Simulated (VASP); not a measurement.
# Fe: single point with PBE

Crystal: Fe.

```xyz
1
Lattice="-1.4156 1.4156 1.4156 1.4156 -1.4156 1.4156 1.4156 1.4156 -1.4156" Properties=species:S:1:pos:R:3 pbc="T T T"
Fe    0.0000    0.0000    0.0000
```

```
Program                : VASP 6.6.1
Task                   : single point
Functional             : PBE
Potentials or basis    : VASP PAW PBE potentials, release 64 (Fe)
Cutoff                 : 520 eV
k mesh                 : 22 × 22 × 22
Occupations            : gaussian, width 0.05 eV
Spin                   : no spin polarisation
Dipole correction      : no
Further INCAR settings : ALGO = Normal; EDIFF = 1e-06; NBANDS = 10
```

```json
{"Pressure": "-18.0 GPa", "Band gap on the k mesh": "zero (bands 4 and 5 overlap by 1.87 eV)"}
```

Levels at points of the mesh, in eV from the Fermi level:
| k point | band 1 | band 2 | band 3 | band 4 | band 5 | band 6 | band 7 | band 8 |
| --- | --- | --- | --- | --- | --- | --- | --- | --- |
| (0.00, 0.00, 0.00) | -8.43 | -1.61 | -1.61 | -1.61 | -0.04 | -0.04 | 24.87 | 24.87 |
| (0.50, 0.00, 0.00) | -4.44 | -2.76 | -0.07 | 0.17 | 0.50 | 1.19 | 7.82 | 18.33 |
| (0.50, 0.50, 0.50) | -4.15 | -4.15 | 0.91 | 0.91 | 0.91 | 10.00 | 10.00 | 10.00 |

Run time: 23 s on 1 thread of Intel(R) Xeon(R) Platinum 8259CL CPU @ 2.50GHz (Skylake/Cascade Lake), with other jobs on the host, peak memory 0.15 GiB.

Caveat: the cell stands under tension; the run has no spin polarisation. Spin polarisation is off, so any magnetic state and its effect on volume and gap are missing.
